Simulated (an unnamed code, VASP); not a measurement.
## CsCdCl3 in VASP and in the unnamed code

The input INCAR:

```
SYSTEM = CsCdCl3
ALGO = Normal
EDIFF = 1E-6
ENCUT = 520
GGA = CA
ISIF = 2
ISMEAR = 0
LASPH = .TRUE.
LCHARG = .FALSE.
LREAL = .FALSE.
LWAVE = .FALSE.
NBANDS = 29
NELM = 100
PREC = Accurate
SIGMA = 0.02
```

Contents of KPOINTS:

```
k-points
0
G
  6 6 6
  0 0 0
```

File POSCAR:

```
CsCdCl3
1.0
    5.1121726469      0.0000000000      0.0000000000
    0.0000000000      5.1121726469      0.0000000000
    0.0000000000      0.0000000000      5.0099291940
Cs Cd Cl
1 1 3
Direct
    0.0000000000      0.0000000000      0.0000000000
    0.5000000000      0.5000000000      0.5000000000
    0.0000000000      0.5000000000      0.5000000000
    0.5000000000      0.0000000000      0.5000000000
    0.5000000000      0.5000000000      0.0000000000
```

Input for the unnamed code:

```yaml
crystal:
  lattice:
    - [5.1121726469, 0.0, 0.0]
    - [0.0, 5.1121726469, 0.0]
    - [0.0, 0.0, 5.009929194]
  atoms:
    - { symbol: Cs, position: [0.0, 0.0, 0.0] }
    - { symbol: Cd, position: [0.5, 0.5, 0.5] }
    - { symbol: Cl, position: [0.0, 0.5, 0.5] }
    - { symbol: Cl, position: [0.5, 0.0, 0.5] }
    - { symbol: Cl, position: [0.5, 0.5, 0.0] }
basis:
  ecutwfc: 420
kpoints:
  mp_grid: { grid: [6, 6, 6] }
  band_path: { path: [VBM, CBM], npoints: 2 }
hamiltonian:
  xc: lda
scf:
  occupations: { method: gaussian, width: 0.02 }
output:
  forces: true
  stress: true
  eigenvalues: true
checkpoint:
  read: start.run
  write: ck
  compress: false
  write_wavefunctions: false
  write_every: 100000
```

Alike in both runs: task single point; functional LDA; k mesh 6 × 6 × 6; occupations gaussian, width 0.02 eV; no spin polarisation.

|  | VASP | unnamed code |
| --- | --- | --- |
| version | VASP 6.6.1 | unnamed code |
| potentials or method | VASP PAW LDA potentials, release 64 (Cs_sv, Cd, Cl) | scalar-relativistic, plane waves, PAW |
| plane-wave cutoff (eV) | 520 | 420 |
| valence electrons in the cell | 42 | 50 |

VASP gave:

| Property | Result |
| --- | --- |
| gap on the k mesh at the Fermi level (eV) | 1.60 |
| least direct gap on the mesh (eV) | 2.43 |
| pressure (GPa) | 1.3 |
| traceless stress, the component that is largest in VASP (GPa) | 0.83 |

Task: What did the unnamed code give for the same quantities?

Result: gap on the k mesh at the Fermi level (eV): 1.57; least direct gap on the mesh (eV): 2.41; pressure (GPa): 1.0; traceless stress, the component that is largest in VASP (GPa): 0.79.

LDA's correlation is that of Perdew and Zunger in VASP and of Perdew and Wang (1992) in the unnamed code. VASP's potentials hold 42 valence electrons a cell and the unnamed code's 50, so a difference there can come from the potentials and not from the codes.

Spin-orbit coupling is off throughout.

Time and hardware:

|  | VASP | unnamed code |
| --- | --- | --- |
| wall time | not given | 19 s |
| run on | 1 core | 1 thread |
| processor | virtual AMD Turin | Arm Neoverse V2 |
| launch command | `mpirun -np 1 vasp_std > vasp.out` | `dft run input.yaml --threads 1 --pin off --max-ram 2560MiB --backend cpu --events-out ev --progress --plain --runs-dir out` |

Each time is that of a single run on a shared host, so it is rough. A time includes anything else that the run computed. The unnamed code was a development build.
